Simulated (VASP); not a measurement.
Here is a VASP 6.6.1 calculation.

INCAR

```
SYSTEM = GaN
PREC = Accurate
ENCUT = 600
EDIFF = 1E-8
ISMEAR = 0
SIGMA = 0.01
LREAL = .False.
LASPH = .True.
NELM = 100
ALGO = Normal
ISIF = 3
LWAVE = .False.
LCHARG = .True.
GGA = PE
NBANDS = 16
IBRION = 6
NFREE = 2
POTIM = 0.015
NSW = 1
```

File KPOINTS:

```
regular mesh
0
Gamma
  7 7 7
  0 0 0
```

POSCAR

```
GaN
1.0
    0.0000000000      2.2535006075      2.2535006075
    2.2535006075      0.0000000000      2.2535006075
    2.2535006075      2.2535006075      0.0000000000
Ga N
1 1
Direct
    0.0000000000      0.0000000000      0.0000000000
    0.2500000000      0.2500000000      0.2500000000
```

Potentials or basis: VASP PAW PBE potentials, release 64 (Ga_d, N).

The run is started by

```sh
$ cat potpaw_PBE.64/Ga_d/POTCAR potpaw_PBE.64/N/POTCAR > POTCAR
$ mpirun -np 1 vasp_std > vasp.out
```

**Question.** Estimate the elastic constants C11, C12, C44.

**Answer.** 270, 150, 150 GPa.

**Question.** What does it give for the Voigt bulk modulus?

**Answer.** 190 GPa.

**Question.** What does it give for the highest phonon frequency at Γ, LO-TO splitting left out?

**Answer.** 534 cm⁻¹.

Elastic tensor in Voigt notation (GPa, in the Cartesian axes of the cell as first typed):
```
270 150 150   0   0   0
150 270 150   0   0   0
150 150 270   0   0   0
  0   0   0 150   0   0
  0   0   0   0 150   0
  0   0   0   0   0 150
```

Pressure term: the cell is under a pressure of 4.9 GPa, the mean of the first three numbers on OUTCAR's first "in kB" line. With IBRION = 6, VASP's tables follow a convention in which the nine constants of the upper-left block (C11, C12, …, C33) lack the cell's pressure, while stability, moduli and sound speeds follow from the slopes of stress against strain, which include it. So 4.9 GPa was added to those nine, and the others, such as C44, are unchanged. That makes C11 270 GPa in place of 265, and the Voigt bulk modulus 190 GPa in place of 185.

Caveat: the cell is under stress, which shifts elastic constants.

Run time: the PBE elastic-constant run behind this (2 atoms in its input) needed 6.9 min of wall time on one MPI rank of Intel Xeon Platinum 8488C (Sapphire Rapids). The host was shared, so the time is rough.
